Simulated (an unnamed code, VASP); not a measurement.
Two plane-wave programs on Na

The input INCAR:

```
PREC = Accurate
ENCUT = 520
EDIFF = 1E-6
ISMEAR = 0
SIGMA = 0.15
LREAL = False
LASPH = True
NELM = 80
ALGO = Normal
ISIF = 2
LWAVE = False
LCHARG = True
GGA = PS
LELF = True
LVHAR = True
NBANDS = 10
```

The input KPOINTS:

```
regular mesh
0
Gamma
  16 16 16
```

The input POSCAR:

```
Na
1.0
   -2.1704375000      2.1704375000      2.0116250000
    2.1704375000     -2.1704375000      2.0116250000
    2.1704375000      2.1704375000     -2.0116250000
Na
1
Direct
    0.0000000000      0.0000000000      0.0000000000
```

Input for the unnamed code:

```yaml
crystal:
  lattice:
    - [-2.1704375, 2.1704375, 2.011625]
    - [2.1704375, -2.1704375, 2.011625]
    - [2.1704375, 2.1704375, -2.011625]
  atoms:
    - { symbol: Na, position: [0.0, 0.0, 0.0] }
basis:
  ecutwfc: 420
kpoints:
  mp_grid: { grid: [16, 16, 16] }
hamiltonian:
  xc: pbesol
scf:
  occupations: { method: gaussian, width: 0.15 }
output:
  forces: true
  stress: true
  eigenvalues: true
```

Change from the starting cell: strain +0.025 along x and y, -0.050 along z, atoms carried along.

Alike in both runs: task single point; functional PBEsol; k mesh 16 × 16 × 16; occupations gaussian, width 0.15 eV; no spin polarisation.

|  | VASP | unnamed code |
| --- | --- | --- |
| version | VASP 6.6.1 | unnamed code |
| potentials or method | VASP PAW PBE potentials, release 64 (Na_pv) | scalar-relativistic, plane waves, PAW |
| plane-wave cutoff (eV) | 520 | 420 |
| valence electrons in the cell | 7 | 9 |

```tsv
	VASP	unnamed code	unnamed code less VASP
gap on the k mesh at the Fermi level (eV)	none	none	-
pressure (GPa)	-0.3	-0.3	+0.02
traceless stress, the component that is largest in VASP (GPa)	0.13	0.12	-0.002
```

VASP's potentials were made for PBE, not for PBEsol. A gap of «none» marks a metal or a gap that the smearing closes. With one functional, cell and mesh, what is left measures potentials, basis and numerics. VASP's potentials hold 7 valence electrons a cell and the unnamed code's 9, so a difference there can come from the potentials and not from the codes.
